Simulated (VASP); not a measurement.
# In2O (fluorite type) (Fm-3m) in VASP: a series of runs

Runs on In2O (fluorite type). Level: PBE. Tasks: electric field gradients.

All numbers are computed with VASP 6.6.1; they aren't measurements. Logs are shortened: lines on timing, memory, paths and dates and some standing lists are left out, and cuts for length are marked.

## Step 1: The cell of the first run

The structure is cubic, space group Fm-3m (No. 225). The conventional cell has a = 6.413 Å, b = 6.413 Å, c = 6.413 Å, α = 90.00°, β = 90.00°, γ = 90.00°. O (site symmetry m-3m) has 8 In at 2.78 Å within 3.7 Å. Within 3.7 Å of In (site symmetry -43m) lie 4 O at 2.78 Å and 6 In at 3.21 Å.

## Step 2: Electric field gradients, PBE

Contents of INCAR:

```
PREC = Accurate ; ENCUT = 520
EDIFF = 1E-8 ; ISMEAR = -1
SIGMA = 0.03 ; LREAL = False
LASPH = True ; NELM = 60
ALGO = Normal ; ISIF = 2
LWAVE = False ; LCHARG = False
GGA = PE ; LEFG = True
NBANDS = 23
```

Contents of KPOINTS:

```
regular mesh
0
Gamma
  10 10 10
```

Contents of POSCAR:

```
In2O
1.0
    0.0000000000      3.2062682673      3.2062682673
    3.2062682673      0.0000000000      3.2062682673
    3.2062682673      3.2062682673      0.0000000000
O In
1 2
Direct
    0.0000000000      0.0000000000      0.0000000000
    0.2500000000      0.2500000000      0.2500000000
    0.7500000000      0.7500000000      0.7500000000
```

Potentials or basis: VASP PAW PBE potentials, release 64 (O, In_d).

Command:

```console
$ cat potpaw_PBE.64/O/POTCAR potpaw_PBE.64/In_d/POTCAR > POTCAR
$ mpirun -np 1 vasp_std > vasp.out
```

OUTCAR:

```text
PREC = Accurate
   ENCUT = 520
   EDIFF = 1E-8
   ISMEAR = -1
   LREAL = False
   LASPH = True
   NELM = 60
   ISIF = 2
   GGA = PE

 ion  position               nearest neighbor table
   1  0.000  0.000  0.000-   3 2.78   3 2.78   3 2.78   2 2.78   2 2.78   2 2.78   3 2.78   2 2.78

   2  0.250  0.250  0.250-   1 2.78   1 2.78   1 2.78   1 2.78   3 3.21   3 3.21   3 3.21   3 3.21
                             3 3.21   3 3.21
   3  0.750  0.750  0.750-   1 2.78   1 2.78   1 2.78   1 2.78   2 3.21   2 3.21   2 3.21   2 3.21
                             2 3.21   2 3.21

  LATTYP: Found a face centered cubic cell.
 ALAT       =     6.4125365346

  Lattice vectors:

 A1 = (   0.0000000000,   3.2062682673,   3.2062682673)
 A2 = (   3.2062682673,   0.0000000000,   3.2062682673)
 A3 = (   3.2062682673,   3.2062682673,   0.0000000000)

Analysis of symmetry for initial positions (statically):
=====================================================================
 Subroutine PRICEL returns:
 Original cell was already a primitive cell.

 Routine SETGRP: Setting up the symmetry group for a
 face centered cubic supercell.

 Subroutine GETGRP returns: Found 48 space group operations
 (whereof 48 operations were pure point group operations)
 out of a pool of 48 trial point group operations.

The static configuration has the point symmetry O_h .

Analysis of symmetry for dynamics (positions and initial velocities):
=====================================================================
 Subroutine PRICEL returns:
 Original cell was already a primitive cell.

 Routine SETGRP: Setting up the symmetry group for a
 face centered cubic supercell.

 Subroutine GETGRP returns: Found 48 space group operations
 (whereof 48 operations were pure point group operations)
 out of a pool of 48 trial point group operations.

The dynamic configuration has the point symmetry O_h .

 Subroutine INISYM returns: Found 48 space group operations
 (whereof 48 operations are pure point group operations),
 and found     1 'primitive' translations

----------------------------------------------------------------------------------------

                                     Primitive cell

  volume of cell :      65.9219

  direct lattice vectors                    reciprocal lattice vectors
     0.000000000  3.206268267  3.206268267    -0.155944531  0.155944531  0.155944531
     3.206268267  0.000000000  3.206268267     0.155944531 -0.155944531  0.155944531
     3.206268267  3.206268267  0.000000000     0.155944531  0.155944531 -0.155944531

  length of vectors
     4.534348068  4.534348068  4.534348068     0.270103850  0.270103850  0.270103850

  position of ions in fractional coordinates (direct lattice)
     0.000000000  0.000000000  0.000000000
     0.250000000  0.250000000  0.250000000
     0.750000000  0.750000000  0.750000000

  ion indices of the primitive-cell ions
   primitive index   ion index
                 1           1
                 2           2
                 3           3

----------------------------------------------------------------------------------------

 KPOINTS: regular mesh

Automatic generation of k-mesh.
 Grid dimensions read from file:
 generate k-points for:   10   10   10

 Generating k-lattice:

  Cartesian coordinates                     Fractional coordinates (reciprocal lattice)
    -0.015594453  0.015594453  0.015594453     0.100000000  0.000000000  0.000000000
     0.015594453 -0.015594453  0.015594453     0.000000000  0.100000000  0.000000000
     0.015594453  0.015594453 -0.015594453     0.000000000  0.000000000  0.100000000

  Length of vectors
     0.027010385  0.027010385  0.027010385

  Shift w.r.t. Gamma in fractional coordinates (k-lattice)
     0.000000000  0.000000000  0.000000000

 Subroutine IBZKPT returns following result:
 ===========================================

 Found     47 irreducible k-points:

 Following reciprocal coordinates:
            Coordinates               Weight
  0.000000  0.000000  0.000000      1.000000
  0.100000  0.000000  0.000000      8.000000
  0.200000  0.000000  0.000000      8.000000
  0.300000  0.000000  0.000000      8.000000
  0.400000  0.000000  0.000000      8.000000
  0.500000  0.000000  0.000000      4.000000
[... 16 lines left out ...]
  0.300000  0.300000  0.000000      6.000000
  0.400000  0.300000  0.000000     24.000000
 [... further k-points ...]
   k-points           NKPTS =     47   k-points in BZ     NKDIM =     47   number of bands    NBANDS=     23
   number of dos      NEDOS =    301   number of ions     NIONS =      3
   total plane-waves  NPLWV =  46656
   dimension x,y,z NGX =    36 NGY =   36 NGZ =   36
   dimension x,y,z NGXF=    72 NGYF=   72 NGZF=   72
   ions per type =               1   2
   NGX,Y,Z   is equivalent  to a cutoff of  13.20, 13.20, 13.20 a.u.
   NGXF,Y,Z  is equivalent  to a cutoff of  26.40, 26.40, 26.40 a.u.
 SYSTEM =  unknown system
   PREC   = accura    normal or accurate (medium, high low for compatibility)
   ISTART =      0    job   : 0-new  1-cont  2-samecut
   ICHARG =      2    charge: 1-file 2-atom 10-const
   ISPIN  =      1    spin polarized calculation?
   LNONCOLLINEAR =      F non collinear calculations
   LSORBIT =      F    spin-orbit coupling
   LASPH  =      T    aspherical Exc in radial PAW
   ENCUT  =  520.0 eV  38.22 Ry    6.18 a.u.   8.43  8.43  8.43*2*pi/ulx,y,z
   NELM   =     60;   NELMIN=  2; NELMDL= -5     # of ELM steps
   EDIFF  = 0.1E-07   stopping-criterion for ELM
   LREAL  =      F    real-space projection
   EDIFFG = 0.1E-06   stopping-criterion for IOM
   NSW    =      0    number of steps for IOM
   IBRION =     -1    ionic relax: 0-MD 1-quasi-New 2-CG
   NFREE  =      0    steps in history (QN), initial steepest desc. (CG)
   ISIF   =      2    stress and relaxation
   ISYM   =      2    0-nonsym 1-usesym 2-fastsym
   POTIM  = 0.5000    time-step for ionic-motion
   TEBEG  =    0.0;   TEEND  =   0.0 temperature during run
   PSTRESS=    0.0 pullay stress
   NELECT =      32.0000    total number of electrons
   NUPDOWN=      -1.0000    fix difference up-down
   EMIN   =  10.00;   EMAX   =-10.00  energy-range for DOS
   EFERMI =   0.00;   METHOD = LEGACY
   ISMEAR =    -1;   SIGMA  =   0.03  broadening in eV -4-tet -1-fermi 0-gaus
   EFERMI_NEDOS =   21; number of points for ismear=-14 and -15
   IALGO  =     38    algorithm
   IMIX   =      4    mixing-type and parameters
     AMIX     =   0.40;   BMIX     =  1.00
     AMIX_MAG =   1.60;   BMIX_MAG =  1.00
  volume/ion in A,a.u.               =      21.97       148.29
  Fermi-wavevector in a.u.,A,eV,Ry     =   1.286614  2.431348 22.522755  1.655376
  Thomas-Fermi vector in A             =   2.418678
   LORBIT       =      0    0 simple, 1 ext, 2 COOP (PROOUT), +10 PAW based schemes
   GGA     = PE    functional components
   LHFCALC =     F    Hartree Fock is set to
   AEXX    =    0.0000 exact exchange contribution
   IVDW    =     0    specifies the selected vdW correction
   LEPSILON=     F    determine dielectric tensor
   LRPA    =     F    only Hartree local field effects (RPA)
 non-spin polarized calculation
  energy-cutoff  :      520.00
  volume of cell :       65.92
 maximum number of plane-waves:      1807
 NGX is ok and might be reduce to    36
   NGX = 17   NGY = 17   NGZ = 17

 number of electron      32.0000005 magnetization

 Free energy of the ion-electron system (eV)
  ---------------------------------------------------
  ext. energy  EPLUGINS =         0.00000000
  ---------------------------------------------------
  free energy    TOTEN  =       -10.60669662 eV

  energy without entropy =      -10.60363368  energy(sigma->0) =      -10.60516515

 E-fermi :   5.6923     XC(G=0):  -9.8209

 val. band max:        5.6593618800   @ k =   0.5000   0.1000   0.0000
 cond. band min:       5.6993754746   @ k =  -0.4000   0.5000   0.1000
 fundamental gap:      0.0400135945
 Fermi energy:         5.6923265670

 k-point     1 :       0.0000    0.0000    0.0000
  band No.  band energies     occupation
      1     -11.2058      2.00000
      2      -8.8592      2.00000
      3      -8.8592      2.00000
      4      -8.6801      2.00000
      5      -8.6801      2.00000
      6      -8.6801      2.00000
[... 613 lines left out ...]
     22      14.1613      0.00000
     23      14.9356      0.00000

 [... further k-points ...]

------------------------ aborting loop because EDIFF is reached ----------------------------------------

  FORCE on cell =-STRESS in cart. coord.  units (eV):
  Direction    XX          YY          ZZ          XY          YZ          ZX
  --------------------------------------------------------------------------------------
  -------------------------------------------------------------------------------------
  Total       -0.0099519     -0.0099519     -0.0099519     -0.0000000     -0.0000000     -0.0000000
  in kB       -0.2418728     -0.2418728     -0.2418728     -0.0000000     -0.0000000     -0.0000000
  external PRESSURE =      -0.2418728 kB  Pullay stress =       0.0000000 kB

 VOLUME and BASIS-vectors are now :
 -----------------------------------------------------------------------------
  energy-cutoff  :      520.00
  volume of cell :       65.92
      direct lattice vectors                 reciprocal lattice vectors
     0.000000000  3.206268267  3.206268267    -0.155944531  0.155944531  0.155944531
     3.206268267  0.000000000  3.206268267     0.155944531 -0.155944531  0.155944531
     3.206268267  3.206268267  0.000000000     0.155944531  0.155944531 -0.155944531

 POSITION                                       TOTAL-FORCE (eV/Angst)
 -----------------------------------------------------------------------------------
      0.00000      0.00000      0.00000        -0.000000      0.000000     -0.000000
      1.60313      1.60313      1.60313        -0.000000     -0.000000     -0.000000
      4.80940      4.80940      4.80940         0.000000      0.000000      0.000000
 -----------------------------------------------------------------------------------
    total drift:                                0.000000      0.000000      0.000000

  FREE ENERGIE OF THE ION-ELECTRON SYSTEM (eV)
  ---------------------------------------------------
  free  energy   TOTEN  =       -10.6066966163 eV

  energy  without entropy=      -10.6036336825  energy(sigma->0) =      -10.60516515

 Electric field gradients (V/A^2)
---------------------------------------------------------------------
 ion       V_xx      V_yy      V_zz      V_xy      V_xz      V_yz
---------------------------------------------------------------------
   1      -0.000     0.000    -0.000    -0.003    -0.003    -0.003
   2       0.000    -0.000    -0.000     0.000     0.000     0.000
   3       0.000    -0.000    -0.000     0.000     0.000     0.000
---------------------------------------------------------------------

 Electric field gradients after diagonalization (V/A^2)
 (convention: |V_zz| > |V_xx| > |V_yy|)
----------------------------------------------------------------------
 ion       V_xx      V_yy      V_zz     asymmetry (V_yy - V_xx)/ V_zz
----------------------------------------------------------------------
   1       0.003     0.003    -0.005       0.000
   2      -0.000    -0.000     0.000       0.000
   3      -0.000    -0.000     0.000       0.000
----------------------------------------------------------------------

           NMR quadrupolar parameters

 Cq : quadrupolar parameter    Cq=e*Q*V_zz/h
 eta: asymmetry parameters     (V_yy - V_xx)/ V_zz
 Q  : nuclear electric quadrupole moment in mb (millibarn)
----------------------------------------------------------------------
 ion       Cq(MHz)       eta       Q (mb)
----------------------------------------------------------------------
   1      -0.000       0.000       1.000
   2       0.000       0.000       1.000
   3       0.000       0.000       1.000
----------------------------------------------------------------------
```

Run time: 82 s. Hardware: 1 thread of Intel Xeon Platinum 8259CL at 2.50GHz (Skylake/Cascade Lake), shared host; peak memory 0.23 GiB.

What came out:

| Item | Value |
| --- | --- |
| Free energy | -10.6067 eV |
| Pressure | 0.0 GPa |
| Band gap on the k mesh | zero (bands 16 and 17 overlap by 1.79 eV) |
| Largest electric field gradient by atom | under 0.05 V/Å² on every atom |

Caveat: spin-orbit coupling is left out, which moves the levels of the heavy elements.

## Step 3: Electric field gradients, PBE

Contents of INCAR:

```
SYSTEM = In2O
PREC = Accurate
ENCUT = 520
EDIFF = 1E-8
ISMEAR = -1
SIGMA = 0.03
LREAL = .FALSE.
LASPH = .TRUE.
NELM = 60
ALGO = Normal
ISIF = 2
LWAVE = .FALSE.
LCHARG = .FALSE.
GGA = PE
LEFG = .TRUE.
NBANDS = 23
```

Contents of KPOINTS:

```
regular mesh
0
G
  10 10 10
  0 0 0
```

POSCAR is that of step 2.

Potentials or basis: VASP PAW PBE potentials, release 64 (O, In_d).

Command:

```console
$ cat potpaw_PBE.64/O/POTCAR potpaw_PBE.64/In_d/POTCAR > POTCAR
$ mpirun -np 1 vasp_std > vasp.out
```

OUTCAR:

```text
SYSTEM = In2O
   PREC = Accurate
   ENCUT = 520
   EDIFF = 1E-8
   ISMEAR = -1
   LREAL = .FALSE.
   LASPH = .TRUE.
   NELM = 60
   ISIF = 2
   GGA = PE

 ion  position               nearest neighbor table
   1  0.000  0.000  0.000-   3 2.78   3 2.78   3 2.78   2 2.78   2 2.78   2 2.78   3 2.78   2 2.78

   2  0.250  0.250  0.250-   1 2.78   1 2.78   1 2.78   1 2.78   3 3.21   3 3.21   3 3.21   3 3.21
                             3 3.21   3 3.21
   3  0.750  0.750  0.750-   1 2.78   1 2.78   1 2.78   1 2.78   2 3.21   2 3.21   2 3.21   2 3.21
                             2 3.21   2 3.21

  LATTYP: Found a face centered cubic cell.
 ALAT       =     6.4125365346

[... 849 lines left out ...]
---------------------------------------------------------------------
 ion       V_xx      V_yy      V_zz      V_xy      V_xz      V_yz
---------------------------------------------------------------------
   1      -0.000     0.000    -0.000    -0.003    -0.003    -0.003
   2       0.000    -0.000    -0.000     0.000     0.000     0.000
   3       0.000    -0.000    -0.000     0.000     0.000     0.000
---------------------------------------------------------------------

 Electric field gradients after diagonalization (V/A^2)
 (convention: |V_zz| > |V_xx| > |V_yy|)
----------------------------------------------------------------------
 ion       V_xx      V_yy      V_zz     asymmetry (V_yy - V_xx)/ V_zz
----------------------------------------------------------------------
   1       0.003     0.003    -0.005       0.000
   2      -0.000    -0.000     0.000       0.000
   3      -0.000    -0.000     0.000       0.000
----------------------------------------------------------------------

           NMR quadrupolar parameters

 Cq : quadrupolar parameter    Cq=e*Q*V_zz/h
 eta: asymmetry parameters     (V_yy - V_xx)/ V_zz
 Q  : nuclear electric quadrupole moment in mb (millibarn)
----------------------------------------------------------------------
 ion       Cq(MHz)       eta       Q (mb)
----------------------------------------------------------------------
   1      -0.000       0.000       1.000
   2       0.000       0.000       1.000
   3       0.000       0.000       1.000
----------------------------------------------------------------------
```

OSZICAR:

```text
N       E                     dE             d eps       ncg     rms          rms(c)
DAV:   1     0.273160123631E+03    0.27316E+03   -0.15351E+04  2169   0.183E+03
DAV:   2     0.190329717819E+02   -0.25413E+03   -0.24038E+03  2239   0.413E+02
DAV:   3    -0.122496251898E+02   -0.31283E+02   -0.28971E+02  2820   0.142E+02
DAV:   4    -0.134554080249E+02   -0.12058E+01   -0.12040E+01  2380   0.298E+01
DAV:   5    -0.135016899112E+02   -0.46282E-01   -0.46278E-01  3471   0.555E+00    0.990E+00
DAV:   6    -0.118964293204E+02    0.16053E+01   -0.12935E+01  3249   0.282E+01    0.106E+01
DAV:   7    -0.106870721215E+02    0.12094E+01   -0.22805E+00  3428   0.158E+01    0.237E+00
DAV:   8    -0.106735543926E+02    0.13518E-01   -0.54580E-01  2246   0.365E+00    0.126E+00
DAV:   9    -0.106230134001E+02    0.50541E-01   -0.69575E-02  3352   0.267E+00    0.118E+00
DAV:  10    -0.106075455017E+02    0.15468E-01   -0.49702E-02  3093   0.167E+00    0.380E-01
DAV:  11    -0.106069035577E+02    0.64194E-03   -0.41809E-03  2893   0.525E-01    0.275E-01
DAV:  12    -0.106073744606E+02   -0.47090E-03   -0.97739E-04  2826   0.198E-01    0.221E-01
DAV:  13    -0.106066827659E+02    0.69169E-03   -0.86958E-04  3421   0.240E-01    0.473E-02
DAV:  14    -0.106066962870E+02   -0.13521E-04   -0.14323E-04  2309   0.588E-02    0.172E-02
DAV:  15    -0.106066974063E+02   -0.11193E-05   -0.60807E-06  3337   0.169E-02    0.780E-03
DAV:  16    -0.106066970468E+02    0.35951E-06   -0.63959E-07  2661   0.764E-03    0.109E-02
DAV:  17    -0.106066966262E+02    0.42059E-06   -0.54316E-07  2996   0.474E-03    0.504E-03
DAV:  18    -0.106066966163E+02    0.99899E-08   -0.63941E-08  2376   0.139E-03
   1 F= -.10606697E+02 E0= -.10605165E+02  d E =-.306293E-02
```

stdout:

```text
POSCAR found type information on POSCAR O In
 POSCAR found :  2 types and       3 ions
 scaLAPACK will be used
 LDA part: xc-table for (Slater+PW92), standard interpolation
 POSCAR, INCAR and KPOINTS ok, starting setup
 FFT: planning ... GRIDC
 FFT: planning ... GRID_SOFT
 FFT: planning ... GRID
 WAVECAR not read
 entering main loop
ion   1

ion   2

ion   3
```

It took 83 s on 1 thread of Intel Xeon Platinum 8259CL at 2.50GHz (Skylake/Cascade Lake), shared host; peak memory 0.23 GiB.

What came out:

| Item | Value |
| --- | --- |
| Free energy | -10.6067 eV |
| Pressure | 0.0 GPa |
| Band gap on the k mesh | zero (bands 16 and 17 overlap by 1.79 eV) |
| Largest electric field gradient by atom | under 0.05 V/Å² on every atom |

Caveat: spin-orbit coupling is left out, which moves the levels of the heavy elements.

The gap in the log of VASP goes by the Fermi energy; the results here count the filled bands.